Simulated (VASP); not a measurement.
# Cr (Fd-3m) in VASP: single point with PBE

Aim: the single point of Cr with PBE.

Everything below comes from runs of VASP 6.6.1. Logs are shortened: lines on timing, memory, paths and dates and some standing lists are left out, and cuts for length are marked.

## (1) The cell of the first run

It takes space group Fd-3m (No. 227, cubic). Conventional cell: a = 5.106 Å, b = 5.106 Å, c = 5.106 Å, α = 90.00°, β = 90.00°, γ = 90.00°. Within 2.9 Å of Cr (site symmetry -43m) lie 4 Cr at 2.21 Å.

## (2) Single point, PBE

INCAR reads:

```
ALGO = Normal
EDIFF = 1E-6
ENCUT = 500
GGA = PE
GGA_COMPAT = F
ISIF = 2
ISMEAR = -1
LASPH = T
LCHARG = F
LREAL = F
LWAVE = F
NBANDS = 19
NELM = 120
PREC = Accurate
SIGMA = 0.13605693000000002
```

KPOINTS reads:

```
k-points
0
Gamma
  9 9 9
```

POSCAR reads:

```
Cr
1.0
    0.0000000000      2.5530017195      2.5530017195
    2.5530017195      0.0000000000      2.5530017195
    2.5530017195      2.5530017195      0.0000000000
Cr
2
Direct
    0.0000000000      0.0000000000      0.0000000000
    0.2500000000      0.2500000000      0.2500000000
```

Potentials or basis: VASP PAW PBE potentials, release 64 (Cr_pv).

Launch:

```bash
> cat potpaw_PBE.64/Cr_pv/POTCAR > POTCAR
> mpirun -np 1 vasp_std > vasp.out
```

OUTCAR:

```text
EDIFF = 1E-6
   ENCUT = 500
   GGA = PE
   ISIF = 2
   ISMEAR = -1
   LASPH = T
   LREAL = F
   NELM = 120
   PREC = Accurate

 ion  position               nearest neighbor table
   1  0.000  0.000  0.000-   2 2.21   2 2.21   2 2.21   2 2.21
   2  0.250  0.250  0.250-   1 2.21   1 2.21   1 2.21   1 2.21

  LATTYP: Found a face centered cubic cell.
 ALAT       =     5.1060034390

  Lattice vectors:

 A1 = (   0.0000000000,   2.5530017195,   2.5530017195)
 A2 = (   2.5530017195,   0.0000000000,   2.5530017195)
 A3 = (   2.5530017195,   2.5530017195,   0.0000000000)

Analysis of symmetry for initial positions (statically):
=====================================================================
 Subroutine PRICEL returns:
 Original cell was already a primitive cell.

 Routine SETGRP: Setting up the symmetry group for a
 face centered cubic supercell.

 Subroutine GETGRP returns: Found 48 space group operations
 (whereof 24 operations were pure point group operations)
 out of a pool of 48 trial point group operations.

The static configuration has the point symmetry T_d .
 The point group associated with its full space group is O_h .

Analysis of symmetry for dynamics (positions and initial velocities):
=====================================================================
 Subroutine PRICEL returns:
 Original cell was already a primitive cell.

 Routine SETGRP: Setting up the symmetry group for a
 face centered cubic supercell.

 Subroutine GETGRP returns: Found 48 space group operations
 (whereof 24 operations were pure point group operations)
 out of a pool of 48 trial point group operations.

The dynamic configuration has the point symmetry T_d .
 The point group associated with its full space group is O_h .

 Subroutine INISYM returns: Found 48 space group operations
 (whereof 24 operations are pure point group operations),
 and found     1 'primitive' translations

----------------------------------------------------------------------------------------

                                     Primitive cell

  volume of cell :      33.2800

  direct lattice vectors                    reciprocal lattice vectors
     0.000000000  2.553001720  2.553001720    -0.195847890  0.195847890  0.195847890
     2.553001720  0.000000000  2.553001720     0.195847890 -0.195847890  0.195847890
     2.553001720  2.553001720  0.000000000     0.195847890  0.195847890 -0.195847890

  length of vectors
     3.610489656  3.610489656  3.610489656     0.339218496  0.339218496  0.339218496

  position of ions in fractional coordinates (direct lattice)
     0.000000000  0.000000000  0.000000000
     0.250000000  0.250000000  0.250000000

  ion indices of the primitive-cell ions
   primitive index   ion index
                 1           1
                 2           2

----------------------------------------------------------------------------------------

 KPOINTS: k-points

Automatic generation of k-mesh.
 Grid dimensions read from file:
 generate k-points for:    9    9    9

 Generating k-lattice:

  Cartesian coordinates                     Fractional coordinates (reciprocal lattice)
    -0.021760877  0.021760877  0.021760877     0.111111111  0.000000000  0.000000000
     0.021760877 -0.021760877  0.021760877     0.000000000  0.111111111  0.000000000
     0.021760877  0.021760877 -0.021760877     0.000000000  0.000000000  0.111111111

  Length of vectors
     0.037690944  0.037690944  0.037690944

  Shift w.r.t. Gamma in fractional coordinates (k-lattice)
     0.000000000  0.000000000  0.000000000

 Subroutine IBZKPT returns following result:
 ===========================================

 Found     35 irreducible k-points:

 Following reciprocal coordinates:
            Coordinates               Weight
  0.000000  0.000000  0.000000      1.000000
  0.111111  0.000000  0.000000      8.000000
  0.222222  0.000000  0.000000      8.000000
  0.333333  0.000000  0.000000      8.000000
  0.444444  0.000000  0.000000      8.000000
  0.111111  0.111111  0.000000      6.000000
[... 16 lines left out ...]
 -0.333333  0.333333  0.000000     12.000000
  0.444444  0.444444  0.000000      6.000000
 [... further k-points ...]
   k-points           NKPTS =     35   k-points in BZ     NKDIM =     35   number of bands    NBANDS=     19
   number of dos      NEDOS =    301   number of ions     NIONS =      2
   total plane-waves  NPLWV =  21952
   dimension x,y,z NGX =    28 NGY =   28 NGZ =   28
   dimension x,y,z NGXF=    56 NGYF=   56 NGZF=   56
   ions per type =               2
   NGX,Y,Z   is equivalent  to a cutoff of  12.89, 12.89, 12.89 a.u.
   NGXF,Y,Z  is equivalent  to a cutoff of  25.79, 25.79, 25.79 a.u.
 SYSTEM =  unknown system
   PREC   = accura    normal or accurate (medium, high low for compatibility)
   ISTART =      0    job   : 0-new  1-cont  2-samecut
   ICHARG =      2    charge: 1-file 2-atom 10-const
   ISPIN  =      1    spin polarized calculation?
   LNONCOLLINEAR =      F non collinear calculations
   LSORBIT =      F    spin-orbit coupling
   LASPH  =      T    aspherical Exc in radial PAW
   ENCUT  =  500.0 eV  36.75 Ry    6.06 a.u.   6.58  6.58  6.58*2*pi/ulx,y,z
   NELM   =    120;   NELMIN=  2; NELMDL= -5     # of ELM steps
   EDIFF  = 0.1E-05   stopping-criterion for ELM
   LREAL  =      F    real-space projection
   EDIFFG = 0.1E-04   stopping-criterion for IOM
   NSW    =      0    number of steps for IOM
   IBRION =     -1    ionic relax: 0-MD 1-quasi-New 2-CG
   NFREE  =      0    steps in history (QN), initial steepest desc. (CG)
   ISIF   =      2    stress and relaxation
   ISYM   =      2    0-nonsym 1-usesym 2-fastsym
   POTIM  = 0.5000    time-step for ionic-motion
   TEBEG  =    0.0;   TEEND  =   0.0 temperature during run
   PSTRESS=    0.0 pullay stress
   NELECT =      24.0000    total number of electrons
   NUPDOWN=      -1.0000    fix difference up-down
   EMIN   =  10.00;   EMAX   =-10.00  energy-range for DOS
   EFERMI =   0.00;   METHOD = LEGACY
   ISMEAR =    -1;   SIGMA  =   0.14  broadening in eV -4-tet -1-fermi 0-gaus
   EFERMI_NEDOS =   21; number of points for ismear=-14 and -15
   IALGO  =     38    algorithm
   IMIX   =      4    mixing-type and parameters
     AMIX     =   0.40;   BMIX     =  1.00
     AMIX_MAG =   1.60;   BMIX_MAG =  1.00
  volume/ion in A,a.u.               =      16.64       112.29
  Fermi-wavevector in a.u.,A,eV,Ry     =   1.468084  2.774276 29.324224  2.155270
  Thomas-Fermi vector in A             =   2.583624
   LORBIT       =      0    0 simple, 1 ext, 2 COOP (PROOUT), +10 PAW based schemes
   GGA     = PE    functional components
   LHFCALC =     F    Hartree Fock is set to
   AEXX    =    0.0000 exact exchange contribution
   IVDW    =     0    specifies the selected vdW correction
   LEPSILON=     F    determine dielectric tensor
   LRPA    =     F    only Hartree local field effects (RPA)
 non-spin polarized calculation
  energy-cutoff  :      500.00
  volume of cell :       33.28
 maximum number of plane-waves:       869
   NGX = 13   NGY = 13   NGZ = 13

 number of electron      24.0000007 magnetization

 Free energy of the ion-electron system (eV)
  ---------------------------------------------------
  ext. energy  EPLUGINS =         0.00000000
  ---------------------------------------------------
  free energy    TOTEN  =       -14.84397071 eV

  energy without entropy =      -14.59483364  energy(sigma->0) =      -14.71940218

 E-fermi :   6.1983     XC(G=0): -11.2940

 val. band max:        6.1588884367   @ k =   0.3333   0.1111   0.0000
 cond. band min:       6.2150394265   @ k =   0.3333   0.2222   0.0000
 fundamental gap:      0.0561509898
 Fermi energy:         6.1983315813

 k-point     1 :       0.0000    0.0000    0.0000
  band No.  band energies     occupation
      1     -36.4514      2.00000
      2     -36.4514      2.00000
      3     -36.4514      2.00000
      4     -35.6631      2.00000
      5     -35.6631      2.00000
      6     -35.6631      2.00000
[... 11 lines left out ...]
     18      14.5571      0.00000
     19      14.5581      0.00000

 k-point     2 :       0.1111    0.0000    0.0000
  band No.  band energies     occupation
      1     -36.4637      2.00000
      2     -36.4637      2.00000
      3     -36.4517      2.00000
      4     -35.6654      2.00000
      5     -35.6507      2.00000
      6     -35.6507      2.00000
[... 11 lines left out ...]
     18      14.5571      0.00000
     19      14.5580      0.00000

 k-point     3 :       0.2222    0.0000    0.0000
  band No.  band energies     occupation
      1     -36.4931      2.00000
      2     -36.4931      2.00000
      3     -36.4532      2.00000
      4     -35.6703      2.00000
      5     -35.6208      2.00000
      6     -35.6208      2.00000
[... 11 lines left out ...]
     18      14.5371      0.00000
     19      14.5817      0.00000

 k-point     4 :       0.3333    0.0000    0.0000
  band No.  band energies     occupation
      1     -36.5243      2.00000
      2     -36.5243      2.00000
      3     -36.4562      2.00000
      4     -35.6745      2.00000
      5     -35.5890      2.00000
      6     -35.5890      2.00000
[... 11 lines left out ...]
     18      12.1140      0.00000
     19      14.5578      0.00000

 k-point     5 :       0.4444    0.0000    0.0000
  band No.  band energies     occupation
      1     -36.5436      2.00000
      2     -36.5436      2.00000
      3     -36.4587      2.00000
      4     -35.6766      2.00000
      5     -35.5694      2.00000
      6     -35.5694      2.00000
[... 11 lines left out ...]
     18      10.4428      0.00000
     19      14.5581      0.00000

 k-point     6 :       0.1111    0.1111    0.0000
  band No.  band energies     occupation
      1     -36.4783      2.00000
      2     -36.4783      2.00000
      3     -36.4286      2.00000
      4     -35.6891      2.00000
      5     -35.6361      2.00000
      6     -35.6361      2.00000
[... 11 lines left out ...]
     18      14.5571      0.00000
     19      14.5581      0.00000

 k-point     7 :       0.2222    0.1111    0.0000
  band No.  band energies     occupation
      1     -36.5090      2.00000
      2     -36.5087      2.00000
      3     -36.4107      2.00000
      4     -35.7110      2.00000
      5     -35.6061      2.00000
      6     -35.6053      2.00000
[... 11 lines left out ...]
     18      14.5572      0.00000
     19      14.5620      0.00000

 k-point     8 :       0.3333    0.1111    0.0000
  band No.  band energies     occupation
      1     -36.5473      2.00000
      2     -36.5394      2.00000
      3     -36.3985      2.00000
      4     -35.7274      2.00000
      5     -35.5741      2.00000
      6     -35.5702      2.00000
[... 256 lines left out ...]
 k-point    20 :       0.3333    0.3333    0.0000
  band No.  band energies     occupation
      1     -36.6011      2.00000
      2     -36.6011      2.00000
      3     -36.2630      2.00000
      4     -35.8725      2.00000
      5     -35.5121      2.00000
      6     -35.5121      2.00000
[... 11 lines left out ...]
     18      13.5393      0.00000
     19      13.5393      0.00000

 k-point    21 :       0.4444    0.3333    0.0000
  band No.  band energies     occupation
      1     -36.6298      2.00000
      2     -36.6187      2.00000
      3     -36.2073      2.00000
      4     -35.9293      2.00000
      5     -35.4942      2.00000
      6     -35.4858      2.00000
[... 11 lines left out ...]
     18      11.8970      0.00000
     19      12.4409      0.00000

 k-point    22 :      -0.4444    0.3333    0.0000
  band No.  band energies     occupation
      1     -36.6557      2.00000
      2     -36.6161      2.00000
      3     -36.1773      2.00000
      4     -35.9559      2.00000
      5     -35.4966      2.00000
      6     -35.4653      2.00000
[... 11 lines left out ...]
     18      10.1398      0.00000
     19      11.4458      0.00000

 k-point    23 :      -0.3333    0.3333    0.0000
  band No.  band energies     occupation
      1     -36.6621      2.00000
      2     -36.5944      2.00000
      3     -36.2238      2.00000
      4     -35.9053      2.00000
      5     -35.5184      2.00000
      6     -35.4625      2.00000
[... 11 lines left out ...]
     18      10.6419      0.00000
     19      11.1748      0.00000

 k-point    24 :       0.4444    0.4444    0.0000
  band No.  band energies     occupation
      1     -36.6378      2.00000
      2     -36.6378      2.00000
      3     -36.1383      2.00000
      4     -36.0029      2.00000
      5     -35.4750      2.00000
      6     -35.4750      2.00000
[... 11 lines left out ...]
     18      11.1123      0.00000
     19      12.0316      0.00000

 [... further k-points ...]

------------------------ aborting loop because EDIFF is reached ----------------------------------------

  FORCE on cell =-STRESS in cart. coord.  units (eV):
  Direction    XX          YY          ZZ          XY          YZ          ZX
  --------------------------------------------------------------------------------------
  -------------------------------------------------------------------------------------
  Total        0.0163067      0.0163067      0.0163067     -0.0000000      0.0000000      0.0000000
  in kB        0.7850428      0.7850428      0.7850428     -0.0000000      0.0000000      0.0000000
  external PRESSURE =       0.7850428 kB  Pullay stress =       0.0000000 kB

 VOLUME and BASIS-vectors are now :
 -----------------------------------------------------------------------------
  energy-cutoff  :      500.00
  volume of cell :       33.28
      direct lattice vectors                 reciprocal lattice vectors
     0.000000000  2.553001720  2.553001720    -0.195847890  0.195847890  0.195847890
     2.553001720  0.000000000  2.553001720     0.195847890 -0.195847890  0.195847890
     2.553001720  2.553001720  0.000000000     0.195847890  0.195847890 -0.195847890

 POSITION                                       TOTAL-FORCE (eV/Angst)
 -----------------------------------------------------------------------------------
      0.00000      0.00000      0.00000        -0.000000     -0.000000     -0.000000
      1.27650      1.27650      1.27650         0.000000      0.000000      0.000000
 -----------------------------------------------------------------------------------
    total drift:                                0.000000      0.000000      0.000000

  FREE ENERGIE OF THE ION-ELECTRON SYSTEM (eV)
  ---------------------------------------------------
  free  energy   TOTEN  =       -14.8439707069 eV

  energy  without entropy=      -14.5948336433  energy(sigma->0) =      -14.71940218
```

Run time: 34 s. Hardware: 1 thread of Intel Xeon 8259CL, shared host; peak memory 0.16 GiB.

What came out:

```yaml
Free_energy: -14.8440 eV
Pressure: 0.1 GPa
Band_gap_on_the_k_mesh: zero (band 12 reaches 6.43 eV, above the bottom of band 13 at 5.95 eV)
```

Levels at points of the mesh, in eV from the Fermi level:
| k point | band 10 | band 11 | band 12 | band 13 | band 14 | band 15 |
| --- | --- | --- | --- | --- | --- | --- |
| (0.00, 0.00, 0.00) | -1.04 | -1.04 | -1.04 | 1.07 | 1.07 | 1.07 |

Caveat: the run has no spin polarisation. Spin polarisation is off, so any magnetic state and its effect on volume and gap are missing.
